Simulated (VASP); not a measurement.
# InGaN2 (P3m1) in VASP: notebook

The runs below take InGaN2 through G0W0 quasiparticle levels, with r2SCAN, LDA.

All numbers are computed with VASP 6.6.1; they aren't measurements. Logs are shortened: lines on timing, memory, paths and dates and some standing lists are left out, and cuts for length are marked.

## 1. The cell of the first run

It takes space group P3m1 (No. 156, trigonal). The conventional cell has a = 3.359 Å, b = 3.359 Å, c = 5.505 Å, α = 90.00°, β = 90.00°, γ = 120.00°. Within 2.5 Å of Ga (site symmetry 3m) lie 4 N at 1.92 to 2.03 Å. In (site symmetry 3m) has 4 N at 2.10 to 2.18 Å within 2.8 Å. N (site symmetry 3m) has 1 Ga at 1.92 Å and 3 In at 2.10 Å within 2.5 Å. N (site symmetry 3m) has 3 Ga at 2.03 Å and 1 In at 2.18 Å within 2.7 Å.

## 2. G0W0 quasiparticle levels, r2SCAN

Contents of POSCAR:

```
InGaN2
1.0
    3.3593858839      0.0000000000      0.0000000000
   -1.6796929419      2.9093135165      0.0000000000
    0.0000000000      0.0000000000      5.5048038406
Ga In N
1 1 2
Direct
    0.3333333333      0.6666666667      0.0024208227
    0.6666666667      0.3333333333      0.5002698725
    0.3333333333      0.6666666667      0.3516954193
    0.6666666667      0.3333333333      0.8956138856
```

Contents of INCAR.step1:

```
PREC     = Accurate       # precision mode
ENCUT    = 500            # plane-wave cutoff, eV
EDIFF    = 1E-8           # SCF threshold, eV
ISMEAR   = 0              # smearing method
SIGMA    = 0.01           # smearing width, eV
LREAL    = False          # projectors in reciprocal space
LASPH    = True           # aspherical terms in the spheres
NELM     = 100            # most SCF steps
ALGO     = Normal         # electronic algorithm
LWAVE    = True           # write WAVECAR
LCHARG   = False          # write CHGCAR
METAGGA  = R2SCAN         # meta-GGA
LMIXTAU  = True
```

Contents of INCAR.step2:

```
PREC     = Accurate       # precision mode
ENCUT    = 500            # plane-wave cutoff, eV
EDIFF    = 1E-8           # SCF threshold, eV
ISMEAR   = 0              # smearing method
SIGMA    = 0.01           # smearing width, eV
LREAL    = False          # projectors in reciprocal space
LASPH    = True           # aspherical terms in the spheres
NELM     = 1              # most SCF steps
ALGO     = Exact          # electronic algorithm
LWAVE    = True           # write WAVECAR
LCHARG   = False          # write CHGCAR
METAGGA  = R2SCAN         # meta-GGA
LMIXTAU  = True         
NBANDS   = 220            # bands
LOPTICS  = True           # frequency-dependent dielectric function
ISTART   = 1
```

Contents of INCAR.step3:

```
PREC     = Accurate       # precision mode
ENCUT    = 500            # plane-wave cutoff, eV
EDIFF    = 1E-8           # SCF threshold, eV
ISMEAR   = 0              # smearing method
SIGMA    = 0.01           # smearing width, eV
LREAL    = False          # projectors in reciprocal space
LASPH    = True           # aspherical terms in the spheres
ALGO     = EVGW0          # electronic algorithm
LWAVE    = False          # write WAVECAR
LCHARG   = False          # write CHGCAR
METAGGA  = R2SCAN         # meta-GGA
LMIXTAU  = True         
NELMGW   = 1            
NBANDS   = 220            # bands
ENCUTGW  = 140.0          # cutoff of the response function
NOMEGA   = 96             # frequency points
PRECFOCK = Fast         
ISTART   = 1            
NBANDSGW = 26           
OMEGAMAX = 30
```

Contents of KPOINTS:

```
regular mesh
0
Gamma
  6 6 2
```

Potentials or basis: VASP PAW PBE potentials, release 64 (Ga_d_GW, In_d_GW, N_GW).

The run is started by

```console
$ cat potpaw_PBE.64/Ga_d_GW/POTCAR potpaw_PBE.64/In_d_GW/POTCAR potpaw_PBE.64/N_GW/POTCAR > POTCAR
$ cp INCAR.step1 INCAR
$ mpirun -np 1 vasp_std > vasp.out
$ cp INCAR.step2 INCAR
$ mpirun -np 1 vasp_std > vasp.out
$ cp INCAR.step3 INCAR
$ mpirun -np 1 vasp_std > vasp.out
```

OUTCAR:

```text
PREC = Accurate
   ENCUT = 500
   EDIFF = 1E-8
   ISMEAR = 0
   LREAL = False
   LASPH = True
   METAGGA = R2SCAN
   NELMGW = 1
   ENCUTGW = 140.0
   PRECFOCK = Fast
   ISTART = 1

 ion  position               nearest neighbor table
   1  0.333  0.667  0.002-   3 1.92   4 2.03   4 2.03   4 2.03
   2  0.667  0.333  0.500-   3 2.10   3 2.10   3 2.10   4 2.18
   3  0.333  0.667  0.352-   1 1.92   2 2.10   2 2.10   2 2.10
   4  0.667  0.333  0.896-   1 2.03   1 2.03   1 2.03   2 2.18

  LATTYP: Found a hexagonal cell.
 ALAT       =     3.3593858839
 C/A-ratio  =     1.6386339738

  Lattice vectors:

 A1 = (   3.3593858839,   0.0000000000,   0.0000000000)
 A2 = (  -1.6796929419,   2.9093135165,   0.0000000000)
 A3 = (   0.0000000000,   0.0000000000,   5.5048038406)

Analysis of symmetry for initial positions (statically):
=====================================================================
 Subroutine PRICEL returns:
 Original cell was already a primitive cell.

 Routine SETGRP: Setting up the symmetry group for a
 hexagonal supercell.

 Subroutine GETGRP returns: Found  6 space group operations
 (whereof  6 operations were pure point group operations)
 out of a pool of 24 trial point group operations.

The static configuration has the point symmetry C_3v.

Analysis of symmetry for dynamics (positions and initial velocities):
=====================================================================
 Subroutine PRICEL returns:
 Original cell was already a primitive cell.

 Routine SETGRP: Setting up the symmetry group for a
 hexagonal supercell.

 Subroutine GETGRP returns: Found  6 space group operations
 (whereof  6 operations were pure point group operations)
 out of a pool of 24 trial point group operations.

The dynamic configuration has the point symmetry C_3v.

 Subroutine INISYM returns: Found  6 space group operations
 (whereof  6 operations are pure point group operations),
 and found     1 'primitive' translations

----------------------------------------------------------------------------------------

                                     Primitive cell

  volume of cell :      53.8012

  direct lattice vectors                    reciprocal lattice vectors
     3.359385884  0.000000000  0.000000000     0.297673454  0.171861849  0.000000000
    -1.679692942  2.909313517  0.000000000     0.000000000  0.343723698  0.000000000
[... 49 lines left out ...]
  0.500000  0.000000  0.000000      3.000000
  0.166667  0.166667  0.000000      6.000000
  0.333333  0.166667  0.000000     12.000000
  0.333333  0.333333  0.000000      2.000000
  0.000000  0.000000  0.500000      1.000000
  0.166667 -0.000000  0.500000      6.000000
  0.333333  0.000000  0.500000      6.000000
  0.500000  0.000000  0.500000      3.000000
  0.166667  0.166667  0.500000      6.000000
  0.333333  0.166667  0.500000     12.000000
  0.333333  0.333333  0.500000      2.000000
   k-points           NKPTS =     14   k-points in BZ     NKDIM =     72   number of bands    NBANDS=    220
   number of dos      NEDOS =    301   number of ions     NIONS =      4
   total plane-waves  NPLWV =  23040
   dimension x,y,z NGX =    24 NGY =   24 NGZ =   40
   dimension x,y,z NGXF=    48 NGYF=   48 NGZF=   80
   ions per type =               1   1   2
   NGX,Y,Z   is equivalent  to a cutoff of  11.88, 11.88, 12.08 a.u.
   NGXF,Y,Z  is equivalent  to a cutoff of  23.75, 23.75, 24.16 a.u.
 SYSTEM =  unknown system
   PREC   = accura    normal or accurate (medium, high low for compatibility)
   ISTART =      1    job   : 0-new  1-cont  2-samecut
   ICHARG =      0    charge: 1-file 2-atom 10-const
   ISPIN  =      1    spin polarized calculation?
   LNONCOLLINEAR =      F non collinear calculations
   LSORBIT =      F    spin-orbit coupling
   LASPH  =      T    aspherical Exc in radial PAW
   ENCUT  =  500.0 eV  36.75 Ry    6.06 a.u.   6.12  6.12 10.04*2*pi/ulx,y,z
   NELM   =     60;   NELMIN=  2; NELMDL=  0     # of ELM steps
   EDIFF  = 0.1E-07   stopping-criterion for ELM
   LREAL  =      F    real-space projection
   EDIFFG = 0.1E-06   stopping-criterion for IOM
   NSW    =      0    number of steps for IOM
   IBRION =     -1    ionic relax: 0-MD 1-quasi-New 2-CG
   NFREE  =      0    steps in history (QN), initial steepest desc. (CG)
   ISIF   =      0    stress and relaxation
   ISYM   =      3    0-nonsym 1-usesym 2-fastsym
   POTIM  = 0.5000    time-step for ionic-motion
   TEBEG  =    0.0;   TEEND  =   0.0 temperature during run
   PSTRESS=    0.0 pullay stress
   NELECT =      36.0000    total number of electrons
   NUPDOWN=      -1.0000    fix difference up-down
   EMIN   =  10.00;   EMAX   =-10.00  energy-range for DOS
   EFERMI =   0.00;   METHOD = LEGACY
   ISMEAR =     0;   SIGMA  =   0.01  broadening in eV -4-tet -1-fermi 0-gaus
   EFERMI_NEDOS =   21; number of points for ismear=-14 and -15
   IALGO  =     38    algorithm
   IMIX   =      4    mixing-type and parameters
     AMIX     =   0.40;   BMIX     =  1.00
     AMIX_MAG =   1.60;   BMIX_MAG =  1.00
  volume/ion in A,a.u.               =      13.45        90.77
  Fermi-wavevector in a.u.,A,eV,Ry     =   1.431896  2.705892 27.896394  2.050327
  Thomas-Fermi vector in A             =   2.551583
   LORBIT       =      0    0 simple, 1 ext, 2 COOP (PROOUT), +10 PAW based schemes
   METAGGA = R2SCAN    functional components
   LHFCALC =     T    Hartree Fock is set to
   PRECFOCK=fast      Normal, Fast or Accurate (Low or Medium for compatibility)
   ENCUT4O =  -1.0   cutoff for four orbital integrals eV
   NKREDX  =     1    reduce k-point grid by
   NKREDY  =     1    reduce k-point grid by
   NKREDZ  =     1    reduce k-point grid by
   AEXX    =    1.0000 exact exchange contribution
   HFSCREEN=    0.0000 screening length (either q_TF or 0.3 A-1)
   HFSCREENC=   0.0000 screening length for correlation (either q_TF or 0.3 A-1)
   ENCUTFOCK=  -1.0 apply spherical cutoff to Coloumb kernel
   IVDW    =     0    specifies the selected vdW correction
   LEPSILON=     F    determine dielectric tensor
   LRPA    =     F    only Hartree local field effects (RPA)
   LRPAFORCE           =     F    calculate RPA forces
   ENCUTGW             = 140.0    cutoff for response function in eV
   ENCUTGWSOFT         = 112.0    soft cutoff for Coulomb kernel in GW response function in eV
   ENCUTLF             =  -1.0    cutoff for local field effects
   NELMGW              =     1    number of iterations in solving QP/BSE equation
   NELMHF              =     1    number of iterations in the inner HF iteration
   NKREDLFX            =     1    NKREDLFY  =   1   NKREDLFZ  =   1
 non-spin polarized calculation
 Gauss-broadening in eV      SIGMA  =   0.01
  energy-cutoff  :      500.00
  volume of cell :       53.80
 maximum number of plane-waves:      1398
  NGX = 14; NGY = 14; NGZ = 24
   NGX = 13   NGY = 13   NGZ = 21
 maximum number of plane-waves:       214
 NGX is ok and might be reduce to    14

 QP shifts <psi_nk| G(iteration)W_0 |psi_nk>: iteration 1
 for sc-GW calculations column KS-energies equals QP-energies in previous step
 and V_xc(KS)=  KS-energies - (<T + V_ion + V_H > + <T+V_H+V_ion>^1  + <V_x>^1)

 k-point   1 :       0.0000    0.0000    0.0000
  band No.  KS-energies  QP-energies   sigma(KS)   V_xc(KS)     V^pw_x(r,r')   Z            occupation Imag(sigma)

      1     -11.3404     -11.4490     -16.3581     -16.1889     -24.6685       0.6420       2.0000       1.1270
      2     -10.9477     -11.7111     -19.4044     -18.2572     -27.5097       0.6655       2.0000       0.7532
      3      -9.3123     -11.5336     -25.6000     -22.4341     -34.7277       0.7016       2.0000       0.2554
      4      -9.3123     -11.5336     -25.6000     -22.4341     -34.7277       0.7016       2.0000       0.2554
      5      -9.2967     -11.3900     -23.3098     -20.3680     -30.9945       0.7116       2.0000       0.2737
      6      -9.1583     -11.3262     -23.7774     -20.7384     -31.5840       0.7134       2.0000       0.2401
[... 408 lines left out ...]
     25      17.1837      17.2263      -9.4832      -9.5385      -4.2861       0.7709       0.0000      -0.2574
     26      17.9244      18.1716     -11.1483     -11.4801      -4.9990       0.7448       0.0000      -0.4174
```

OUTCAR.step2:

```text
PREC = Accurate
   ENCUT = 500
   EDIFF = 1E-8
   ISMEAR = 0
   LREAL = False
[... 1013 lines left out ...]
     0.00000    18.60212    18.60212    14.70060     0.00000     0.00000    -0.00000
     1.79153     5.05160     5.05160     4.41070     0.00000     0.00000    -0.00000
     3.58305     6.98232     6.98232     3.98097     0.00000     0.00000    -0.00000
     5.37458     5.50744     5.50744     6.16512     0.00000     0.00000    -0.00000
     7.16610     2.50123     2.50123     3.89272     0.00000     0.00000     0.00000
     8.95763     2.06067     2.06067    -0.22119     0.00000    -0.00000    -0.00000
[... 92 lines left out ...]
   175.56957     0.96528     0.96528     0.96531    -0.00000    -0.00000     0.00000
   177.36110     0.96615     0.96615     0.96618    -0.00000    -0.00000     0.00000
```

It took 28 min on 1 thread of Intel Xeon Platinum 8488C (Sapphire Rapids), shared host; peak memory 0.82 GiB.

Results:

- Quasiparticle gap: 1.17 eV
- Least direct quasiparticle gap: 1.17 eV
- Band gap of the starting levels on the mesh: 0.68 eV
- Least direct gap of the starting levels on the mesh: 0.68 eV

Caveat: the k points lie up to 0.57 Å⁻¹ apart; bands, screening cutoff and mesh are small and nothing is extrapolated, so the quasiparticle values aren't converged; spin-orbit coupling is left out, which moves the levels of the heavy elements.

[end of part 1 of 2]
